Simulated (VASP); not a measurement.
A run of VASP 6.6.1 is set up as follows.

INCAR

```
SYSTEM = W
ALGO = Normal
EDIFF = 1E-6
ENCUT = 500
GGA = PS
GGA_COMPAT = .FALSE.
ISIF = 2
ISMEAR = 0
LASPH = .TRUE.
LCHARG = .FALSE.
LDAU = .TRUE.
LDAUJ = 0
LDAUL = 2
LDAUPRINT = 1
LDAUTYPE = 2
LDAUU = 5
LMAXMIX = 4
LREAL = .FALSE.
LWAVE = .FALSE.
NBANDS = 13
NELM = 200
PREC = Accurate
SIGMA = 0.15
```

KPOINTS

```
k-points
0
G
  26 26 26
  0 0 0
```

Contents of POSCAR:

```
W
1.0
    0.0000000000      1.9989957667      1.9989957667
    1.9989957667      0.0000000000      1.9989957667
    1.9989957667      1.9989957667      0.0000000000
W
1
Direct
    0.0000000000      0.0000000000      0.0000000000
```

Potentials or basis: VASP PAW PBE potentials, release 64 (W_sv).

Run with:

```bash
$ cat potpaw_PBE.64/W_sv/POTCAR > POTCAR
$ mpirun -np 1 vasp_std > vasp.out
```

Question: Predict the pressure.

Answer: 15.0 GPa.

Question: Predict the band gap on the k mesh.

Answer: Zero (bands 7 and 8 overlap by 3.35 eV).

Eigenvalues of the final occupation matrices:
```
    site  spin  trace               eigenvalues
site 1 d     1   1.64  0.26 0.26 0.37 0.37 0.37
site 1 d     2   1.64  0.26 0.26 0.37 0.37 0.37
```

Caveat: the cell stands under pressure; the PAW data sets were made with another functional, which shifts forces and pressure a little; spin-orbit coupling is left out, which moves the levels of the heavy elements; U without spin polarisation on a metal has little footing; the U is typed as a test and isn't derived for this compound.

Timing: the PBEsol+U single point behind this needed 59 s (wall time) on one MPI rank of Intel Xeon (Emerald Rapids). The host was shared with other jobs.
